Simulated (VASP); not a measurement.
H17O8F: single point with r2SCAN+D3(BJ)

System: H17O8F.

```
CELL_PARAMETERS angstrom
6.49507 0.00000 0.00000
0.00000 6.49507 0.00000
0.00000 0.00000 6.49507
ATOMIC_POSITIONS crystal
O 0.89346 0.13832 0.30708
O 0.20260 0.93265 0.11755
O 0.23248 0.14968 0.60527
O 0.76751 0.90238 0.88168
O 0.53137 0.22948 0.10059
O 0.69748 0.77045 0.48027
O 0.25652 0.53453 0.85884
O 0.37533 0.60532 0.33823
H 0.78497 0.22151 0.24931
H 0.82175 0.01583 0.35472
H 0.08308 0.00258 0.16469
H 0.16563 0.88741 0.98028
H 0.10613 0.18979 0.52648
H 0.32489 0.09122 0.50234
H 0.68751 0.00604 0.95238
H 0.73149 0.87122 0.73659
H 0.47065 0.30489 0.98601
H 0.40377 0.13478 0.11094
H 0.57294 0.70937 0.41230
H 0.79494 0.67630 0.43384
H 0.21579 0.41941 0.77259
H 0.13764 0.54635 0.95443
H 0.30717 0.69790 0.24432
H 0.41701 0.50046 0.24084
H 0.84383 0.72269 0.02146
F 0.89449 0.61005 0.09681
```

```json
{
 "Program": "VASP 6.6.1",
 "Task": "single point",
 "Functional": "r2SCAN",
 "Dispersion": "D3(BJ)",
 "Potentials or basis": "VASP PAW PBE potentials, release 64 (O_h, H_h, F_h)",
 "Cutoff": "1110 eV",
 "k mesh": "1 × 1 × 1",
 "Occupations": "fermi-dirac, width 0.02 eV",
 "Spin": "no spin polarisation",
 "Dipole correction": "no",
 "Further INCAR settings": "LREAL = Auto; ALGO = Normal; EDIFF = 1e-06; NBANDS = 55"
}
```

| Property | Result |
| --- | --- |
| Pressure | -0.5 GPa |
| Largest force | 2.867 eV/Å |
| Dispersion energy per atom | -0.016 eV |

Forces on the atoms (eV/Å):
```
O    0.234 -0.128  0.273
O    1.278 -0.519 -0.814
O   -0.812  0.264 -0.818
O    0.725 -0.585 -0.022
O   -2.553 -1.182 -0.553
O   -0.813  1.280  0.335
O   -1.029 -0.303  0.949
O   -0.040 -0.527 -0.609
H   -0.083  0.136 -0.256
H   -0.172 -0.196  0.284
H   -1.199  0.806  0.608
H    0.251  0.138 -0.019
H    1.162 -0.600  0.427
H   -0.478  0.334  0.444
H   -0.321  0.182 -0.557
H   -0.328  0.263  0.690
H    0.631  0.744 -0.185
H    1.591  0.376  0.477
H   -0.455  0.281  0.469
H    1.774 -1.058 -0.429
H    0.328  0.104 -0.239
H    0.782 -0.092 -0.639
H   -0.462  0.819  0.064
H    0.229 -0.485  0.316
H   -0.807  1.254 -1.096
F    0.566 -1.306  0.902
```

Stress tensor (GPa, compression positive):
```
-0.39 -1.20 -0.13
-1.20  0.17 -0.64
-0.13 -0.64 -1.27
```

Levels at points of the mesh, in eV from the Fermi level:
```tsv
k point	band 32	band 33	band 34	band 35	band 36	band 37	band 38	band 39	band 40	band 41
(0.00, 0.00, 0.00)	-1.11	-0.92	-0.85	-0.64	-0.56	5.06	8.46	8.68	8.94	9.04
```

It took 6.7 min on 1 thread of Intel(R) Xeon(R) Platinum 8259CL CPU @ 2.50GHz (Skylake/Cascade Lake) (shared host), peak memory 0.8 GiB.

Caveat: the k points lie up to 0.97 Å⁻¹ apart, too coarse for converged energies, forces and pressures; the PAW data sets were made with another functional, which shifts forces and pressure a little.
